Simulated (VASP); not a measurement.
A run of VASP 6.6.1 is set up as follows.

Contents of INCAR:

```
SYSTEM = GaSi2S2
PREC     = Accurate       ! precision mode
ENCUT    = 500            ! plane-wave cutoff, eV
EDIFF    = 1E-7           ! SCF threshold, eV
ISMEAR   = 0              ! smearing method
SIGMA    = 0.2            ! smearing width, eV
LREAL    = .FALSE.        ! projectors in reciprocal space
LASPH    = .TRUE.         ! aspherical terms in the spheres
NELM     = 120            ! most SCF steps
ALGO     = Normal         ! electronic algorithm
ISIF     = 3              ! what is computed and relaxed
LWAVE    = .FALSE.        ! write WAVECAR
LCHARG   = .FALSE.        ! write CHGCAR
GGA      = PE             ! functional
IBRION   = 2              ! ionic algorithm
NSW      = 36             ! ionic steps
EDIFFG   = -0.08          ! ionic threshold
GGA_COMPAT= .FALSE.      
NELMIN   = 4
```

KPOINTS

```
Automatic mesh
0
G
  5 5 2
  0 0 0
```

POSCAR

```
GaSi2S2
1.0
    3.8000000000      0.0000000000      0.0000000000
   -1.9000000000      3.2908965300      0.0000000000
    0.0000000000      0.0000000000      7.3200000000
Ga Si S
1 2 2
Direct
    0.0000000000      0.0000000000      0.0000000000
    0.6666666700      0.3333333300      0.5500000000
    0.3333333300      0.6666666700      0.4500000000
    0.6666666700      0.3333333300      0.8440000000
    0.3333333300      0.6666666700      0.1560000000
```

Potentials or basis: VASP PAW PBE potentials, release 64 (Ga_d, Si, S).

The run is started by

```sh
$ cat potpaw_PBE.64/Ga_d/POTCAR potpaw_PBE.64/Si/POTCAR potpaw_PBE.64/S/POTCAR > POTCAR
$ mpirun -np 1 vasp_std > vasp.out
```

Question: What does it give for the relaxed cell?

Answer: a = 3.931 Å, b = 3.931 Å, c = 7.803 Å, α = 90.00°, β = 90.00°, γ = 120.00°.

Question: Predict the band gap on the k mesh.

Answer: Zero (an odd number of electrons rules out a gap without spin polarisation).

Question: Estimate the relaxed volume.

Answer: 20.88 Å³/atom.

Question: Estimate the space group after relaxing (to 0.1 Å).

Answer: P-3m1 (No. 164).

Step by step:
```tsv
step	energy change (eV)	largest force (eV/Å)	pressure (GPa)	volume (Å³)
1	0.0000	1.0954	8.99	91.54
2	-0.3905	0.9019	-1.39	105.83
3	-0.3917	0.9096	-0.89	104.88
4	-0.4389	0.3195	0.09	104.80
5	-0.4392	0.2696	0.00	104.81
6	-0.4643	0.0767	-0.10	104.77
7	-0.4718	0.0956	-0.15	104.73
8	-0.4718	0.1025	-0.14	104.73
9	-0.4727	0.0443	0.06	104.42
```

Caveat: the k points lie up to 0.40 Å⁻¹ apart in the final cell, too coarse for converged energies and pressures of a metal; an odd number of electrons without spin polarisation forces a metal; a magnetic or distorted state may lie lower; the relaxation stopped at a loose force limit of 0.08 eV/Å, so its end isn't a converged minimum.

Run time: the PBE cell relaxation behind this (5 atoms in its input) took 3.1 min of wall time on one MPI rank of Intel Xeon (Emerald Rapids). The host was shared with other jobs.
